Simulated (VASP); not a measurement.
# InGa3P4 (I-42m) in VASP: further runs, part 2 of 2

VASP 6.6.1. Earlier steps stand in the parts before.

### Step 4. Single point, r2SCAN

Contents of POSCAR:

```
InGa3P4
1.0
   -2.7834816796      2.7834816796      5.5557041547
    2.7834816796     -2.7834816796      5.5557041547
    2.7834816796      2.7834816796     -5.5557041547
Ga P In
3 4 1
Direct
    0.7500000000      0.2500000000      0.5000000000
    0.5000000000      0.5000000000      0.0000000000
    0.2500000000      0.7500000000      0.5000000000
    0.1331493740      0.6064081504      0.0000000000
    0.8668506260      0.8668506260      0.4732587765
    0.6064081504      0.1331493740      0.0000000000
    0.3935918496      0.3935918496      0.5267412235
    0.0000000000      0.0000000000      0.0000000000
```

Contents of INCAR.step1:

```
  ALGO = Normal
  EDIFF = 1E-4
  ENCUT = 520
  GGA = PE
  ISMEAR = -1
  LASPH = True
  LCHARG = False
  LREAL = False
  LWAVE = True
  NBANDS = 46
  NELM = 60
  PREC = Accurate
  SIGMA = 0.02
```

Contents of INCAR.step2:

```
  ALGO = Normal
  EDIFF = 1E-6
  ENCUT = 520
  ISIF = 2
  ISMEAR = -1
  ISTART = 1
  LASPH = True
  LCHARG = False
  LMIXTAU = True
  LREAL = False
  LWAVE = False
  METAGGA = R2SCAN
  NBANDS = 46
  NELM = 60
  PREC = Accurate
  SIGMA = 0.02
```

Contents of KPOINTS:

```
k-points
0
Gamma
  6 6 6
```

Potentials or basis: VASP PAW PBE potentials, release 64 (Ga_d, P, In_d).

Run with:

```console
$ cat potpaw_PBE.64/Ga_d/POTCAR potpaw_PBE.64/P/POTCAR potpaw_PBE.64/In_d/POTCAR > POTCAR
$ cp INCAR.step1 INCAR
$ mpirun -np 1 vasp_std > vasp.out
$ cp INCAR.step2 INCAR
$ mpirun -np 1 vasp_std > vasp.out
```

OUTCAR:

```text
EDIFF = 1E-6
   ENCUT = 520
   ISIF = 2
   ISMEAR = -1
   ISTART = 1
   LASPH = True
   LREAL = False
   METAGGA = R2SCAN
   NELM = 60
   PREC = Accurate

 ion  position               nearest neighbor table
   1  0.750  0.250  0.500-   7 2.38   4 2.38   6 2.38   5 2.38
   2  0.500  0.500  0.000-   5 2.36   4 2.36   6 2.36   7 2.36
   3  0.250  0.750  0.500-   7 2.38   6 2.38   4 2.38   5 2.38
   4  0.133  0.606  0.000-   2 2.36   3 2.38   1 2.38   8 2.53
   5  0.867  0.867  0.473-   2 2.36   1 2.38   3 2.38   8 2.53
   6  0.606  0.133  0.000-   2 2.36   1 2.38   3 2.38   8 2.53
   7  0.394  0.394  0.527-   2 2.36   1 2.38   3 2.38   8 2.53
[... 1389 lines left out ...]
  Total       -0.0677657     -0.0677657     -0.0753441      0.0000000     -0.0000000      0.0000000
  in kB       -0.6305867     -0.6305867     -0.7011064      0.0000000     -0.0000000      0.0000000
  external PRESSURE =      -0.6540933 kB  Pullay stress =       0.0000000 kB

 VOLUME and BASIS-vectors are now :
 -----------------------------------------------------------------------------
  energy-cutoff  :      520.00
  volume of cell :      172.18
      direct lattice vectors                 reciprocal lattice vectors
    -2.783481680  2.783481680  5.555704155     0.000000000  0.179631145  0.089997593
     2.783481680 -2.783481680  5.555704155     0.179631145  0.000000000  0.089997593
     2.783481680  2.783481680 -5.555704155     0.179631145  0.179631145  0.000000000

 POSITION                                       TOTAL-FORCE (eV/Angst)
 -----------------------------------------------------------------------------------
     -0.00000      2.78348      2.77785        -0.000000      0.000000      0.000000
      0.00000      0.00000      5.55570        -0.000000     -0.000000      0.000000
      2.78348     -0.00000      2.77785        -0.000000      0.000000      0.000000
      1.31731     -1.31731      4.10876         0.004490     -0.004490      0.004309
      1.31731      1.31731      7.00265         0.004490      0.004490     -0.004309
     -1.31731      1.31731      4.10876        -0.004490      0.004490      0.004309
      1.46617      1.46617      1.44694        -0.004490     -0.004490     -0.004309
      0.00000      0.00000      0.00000        -0.000000      0.000000      0.000000
 -----------------------------------------------------------------------------------
    total drift:                               -0.000456     -0.000456     -0.000420

  FREE ENERGIE OF THE ION-ELECTRON SYSTEM (eV)
  ---------------------------------------------------
  free  energy   TOTEN  =       -96.5723896105 eV

  energy  without entropy=      -96.5723896105  energy(sigma->0) =      -96.57238961
```

OSZICAR.step1:

```text
N       E                     dE             d eps       ncg     rms          rms(c)
DAV:   1     0.673829487280E+03    0.67383E+03   -0.32227E+04  2900   0.217E+03
DAV:   2     0.787361998510E+02   -0.59509E+03   -0.57416E+03  2904   0.587E+02
DAV:   3    -0.293057853394E+02   -0.10804E+03   -0.10471E+03  3174   0.193E+02
DAV:   4    -0.366428491948E+02   -0.73371E+01   -0.72866E+01  3602   0.485E+01
DAV:   5    -0.368816728071E+02   -0.23882E+00   -0.23863E+00  4142   0.917E+00    0.922E+00
DAV:   6    -0.357405582203E+02    0.11411E+01   -0.22096E+00  3990   0.158E+01    0.576E+00
DAV:   7    -0.356496411521E+02    0.90917E-01   -0.10353E+00  3738   0.450E+00    0.221E+00
DAV:   8    -0.356500950572E+02   -0.45391E-03   -0.16992E-01  3678   0.410E+00    0.640E-01
DAV:   9    -0.356504384357E+02   -0.34338E-03   -0.30333E-02  3920   0.243E+00    0.292E-01
DAV:  10    -0.356503746652E+02    0.63771E-04   -0.41136E-03  3706   0.510E-01    0.244E-01
DAV:  11    -0.356505746543E+02   -0.19999E-03   -0.59114E-04  3232   0.128E-01    0.954E-02
DAV:  12    -0.356505442243E+02    0.30430E-04   -0.32660E-04  2560   0.260E-01
   1 F= -.35650544E+02 E0= -.35650544E+02  d E =-.268325E-11
```

It took 15 min on 1 thread of Intel Xeon 6975P-C (Granite Rapids), shared host; peak memory 0.55 GiB.

Results:

| Property | Result |
| --- | --- |
| Free energy | -96.5724 eV |
| Pressure | -0.1 GPa |
| Largest force | 0.008 eV/Å |
| Band gap on the k mesh | 1.78 eV (least direct gap 1.79 eV) |

Forces on the atoms (eV/Å):
```
Ga   0.000  0.000  0.000
Ga   0.000  0.000  0.000
Ga   0.000  0.000  0.000
P    0.004 -0.004  0.004
P    0.004  0.004 -0.004
P   -0.004  0.004  0.004
P   -0.004 -0.004 -0.004
In   0.000  0.000  0.000
```

Levels at points of the mesh, in eV from the valence-band top:
```tsv
k point	band 33	band 34	band 35	band 36	band 37	band 38	band 39	band 40
(0.00, 0.00, 0.00)	-2.64	-0.05	0.00	0.00	1.79	1.94	2.29	4.23
(0.50, 0.00, 0.00)	-2.39	-1.97	-1.26	-1.19	3.40	3.70	3.74	3.97
(0.50, 0.50, 0.00)	-1.23	-1.12	-0.91	-0.90	1.78	2.11	3.13	3.77
(0.50, 0.50, 0.50)	-1.90	-1.90	-1.41	-1.41	1.97	1.97	2.11	2.32
```

Caveat: the PAW data sets were made with another functional, which shifts forces and pressure a little; spin-orbit coupling is left out, which moves the levels of the heavy elements. A k mesh can miss the band edges.

### Step 5. Single point, r2SCAN

POSCAR is that of step 4.

Contents of INCAR.step1:

```
SYSTEM = InGa3P4
PREC = Accurate
ENCUT = 520
ISMEAR = 0
SIGMA = 0.01
LREAL = .FALSE.
LASPH = .TRUE.
NELM = 100
NBANDS = 46
GGA = PE
ALGO = Normal
EDIFF = 1E-4
LWAVE = .TRUE.
LCHARG = .FALSE.
```

Contents of INCAR.step2:

```
SYSTEM = InGa3P4
PREC = Accurate
ENCUT = 520
EDIFF = 1E-6
ISMEAR = 0
SIGMA = 0.01
LREAL = .FALSE.
LASPH = .TRUE.
NELM = 100
ALGO = Normal
ISIF = 2
LWAVE = .FALSE.
LCHARG = .TRUE.
METAGGA = R2SCAN
LMIXTAU = .TRUE.
LELF = .TRUE.
LVHAR = .TRUE.
NBANDS = 46
ISTART = 1
```

Contents of KPOINTS:

```
regular mesh
0
G
  6 6 6
  0 0 0
```

Run with:

```console
$ cat potpaw_PBE.64/Ga_d/POTCAR potpaw_PBE.64/P/POTCAR potpaw_PBE.64/In_d/POTCAR > POTCAR
$ cp INCAR.step1 INCAR
$ mpirun -np 1 vasp_std > vasp.out
$ cp INCAR.step2 INCAR
$ mpirun -np 1 vasp_std > vasp.out
```

Wall time 41 min (1 thread of Oxide Virtual Turin-like, shared host); peak memory 0.53 GiB.

Results (log left out):

```yaml
Free_energy: -96.5724 eV
Pressure: -0.1 GPa
Largest_force: 0.008 eV/Å
Band_gap_on_the_k_mesh: 1.78 eV (least direct gap 1.79 eV)
```

Forces on the atoms (eV/Å):
```
Ga   0.000  0.000  0.000
Ga   0.000  0.000  0.000
Ga   0.000  0.000  0.000
P    0.004 -0.004  0.004
P    0.004  0.004 -0.004
P   -0.004  0.004  0.004
P   -0.004 -0.004 -0.004
In   0.000  0.000  0.000
```

Levels at points of the mesh, in eV from the valence-band top:
```tsv
k point	band 34	band 35	band 36	band 37	band 38	band 39
(0.00, 0.00, 0.00)	-0.05	0.00	0.00	1.79	1.94	2.29
(0.50, 0.00, 0.00)	-1.97	-1.26	-1.19	3.40	3.70	3.74
(0.50, 0.50, 0.00)	-1.12	-0.91	-0.90	1.78	2.11	3.13
(0.50, 0.50, 0.50)	-1.90	-1.41	-1.41	1.97	1.97	2.11
```

Caveat: the PAW data sets were made with another functional, which shifts forces and pressure a little; spin-orbit coupling is left out, which moves the levels of the heavy elements. A k mesh can miss the band edges.

### Step 6. The runs side by side

```csv
level,cell,smearing,gap on the mesh (eV),pressure (GPa),largest force (eV/Å)
PBE,"a = 6.809 Å, angles 131.7, 131.7, 70.6°, 8 atoms, atomic positions A",fermi-dirac 0.02 eV,1.34,2.2,0.01
PBE,"a = 6.875 Å, angles 131.7, 131.7, 70.6°, 8 atoms, atomic positions B",fermi-dirac 0.02 eV,1.15,0.0,-
r2SCAN,"a = 6.809 Å, angles 131.7, 131.7, 70.6°, 8 atoms, atomic positions A",fermi-dirac 0.02 eV,1.78,-0.1,0.01
r2SCAN,"a = 6.809 Å, angles 131.7, 131.7, 70.6°, 8 atoms, atomic positions A",gaussian 0.01 eV,1.78,-0.1,0.01
```

Alike in all rows: task single point; potentials or basis VASP PAW PBE potentials, release 64 (Ga_d, P, In_d); no spin polarisation; k mesh 6 × 6 × 6; cutoff (eV) 520.

On the cell as given the gap runs from 1.34 eV (PBE) to 1.78 eV (r2SCAN). The pressure there spans -0.1 GPa (r2SCAN) to 2.2 GPa (PBE); a positive pressure means that this level wants a larger cell, a negative one a smaller.

Caveats: spin-orbit coupling is left out, which moves the levels of the heavy elements; the PAW data sets were made with another functional, which shifts forces and pressure a little (at least some runs).

Absolute energies hang on the potentials; compare differences alone.
